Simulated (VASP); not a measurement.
# Be3S5: single point with PBE

Crystal: Be3S5.

```
Be S
1.0
    -3.03875    3.03875    3.03875
     3.03875   -3.03875    3.03875
     3.03875    3.03875   -3.03875
Be S
3 5
Direct
  0.00000 0.50000 0.50000
  0.50000 0.00000 0.50000
  0.50000 0.50000 0.00000
  0.54952 0.54952 0.54952
  0.00000 0.00000 0.45048
  0.00000 0.45048 0.00000
  0.45048 0.00000 0.00000
  0.00000 0.00000 0.00000
```

The cell was generated, and may not be a known phase.

- Program: VASP 6.6.1
- Task: single point
- Functional: PBE
- Potentials or basis: VASP PAW PBE potentials, release 64 (Be, S)
- Cutoff: 600 eV
- k mesh: 4 × 4 × 4
- Occupations: gaussian, width 0.2 eV
- Spin: no spin polarisation

```yaml
Pressure: -0.6 GPa
Largest_force: 0.103 eV/Å
Band_gap_on_the_k_mesh: zero (bands 18 and 19 overlap by 0.75 eV)
```

Forces in eV/Å, atoms in the order of the input:
```
Be   0.000  0.000  0.000
Be   0.000  0.000  0.000
Be   0.000  0.000  0.000
S    0.060  0.060  0.060
S   -0.060 -0.060  0.060
S   -0.060  0.060 -0.060
S    0.060 -0.060 -0.060
S    0.000  0.000  0.000
```

Levels at points of the mesh, in eV from the Fermi level:
```
           k point  band 13  band 14  band 15  band 16  band 17  band 18  band 19  band 20  band 21  band 22
(0.00, 0.00, 0.00)    -2.55    -2.55    -2.47    -2.47    -0.26     0.57     0.57     0.67     2.27     2.27
(0.50, 0.00, 0.00)    -3.52    -3.19    -2.95    -2.58    -1.10    -0.49     1.21     1.21     1.47     2.28
(0.50, 0.50, 0.50)    -4.20    -3.22    -0.67    -0.67    -0.67     0.17     0.17     0.17     1.19     1.19
```

Wall time 50 s on 1 thread of Intel Xeon 8481C, on a shared host, peak memory 0.25 GiB.

Caveat: the k points lie up to 0.37 Å⁻¹ apart, too coarse for converged energies and pressures of a metal; semilocal functionals underestimate gaps, and a narrow one can read as zero.
